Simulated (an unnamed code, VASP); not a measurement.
**HPbNO4: VASP and the unnamed code over several settings**

```
H Pb N O
1.0
     4.27531   -0.00040    0.00636
    -2.08399    5.20775   -0.04907
    -2.12377   -1.86574    4.91491
H Pb N O
1 1 1 4
Direct
  0.99073 0.03330 0.90994
  0.50274 0.81989 0.14287
  0.00838 0.47408 0.50265
  0.99816 0.92741 0.02877
  0.19467 0.73435 0.60852
  0.81673 0.35882 0.24556
  0.01381 0.33121 0.65217
```

Single points on this cell with VASP 6.6.1 and the unnamed code. Each row is one pair of runs. Alike in all rows: spin: off; k mesh: 4 × 3 × 3; smearing: fermi-dirac, width 0.05 eV; VASP's potentials, cutoff: VASP PAW PBE potentials, release 64 (H, Pb_d, N, O), 520 eV; the unnamed code's potentials, cutoff: unnamed-code PAW, 420 eV.

```tsv
level	gap on the k mesh at the Fermi level (eV), VASP	gap on the k mesh at the Fermi level (eV), the unnamed code	least direct gap on the mesh (eV), VASP	least direct gap on the mesh (eV), the unnamed code	pressure (GPa), VASP	pressure (GPa), the unnamed code
PBE0	4.93	?	5.22	?	-3.2	?
B3LYP	4.46	4.50	4.75	4.79	-0.8	-1.9
HSE06	4.16	4.20	4.44	4.49	-3.0	-3.9
```

**Question.** Fill in what the unnamed code gave in row 1.

**Answer.** gap on the k mesh at the Fermi level (eV): 4.95; least direct gap on the mesh (eV): 5.24; pressure (GPa): -4.0.

The k mesh is coarse, so the values compare programs but aren't converged. Neither program's run includes spin-orbit coupling. Noted on the unnamed code's runs: odd divisions of the mesh miss points on the zone boundary, where band edges often lie, so the gap on the mesh can be too wide.

Wall times: HSE06 single point in the unnamed code, 17 s on 8 threads. Between them, the runs used 2 to 8 threads or MPI ranks of various Arm Neoverse and Intel Xeon processors. Each time covers all that its run computed. The hosts were shared, and the unnamed code was a development build.
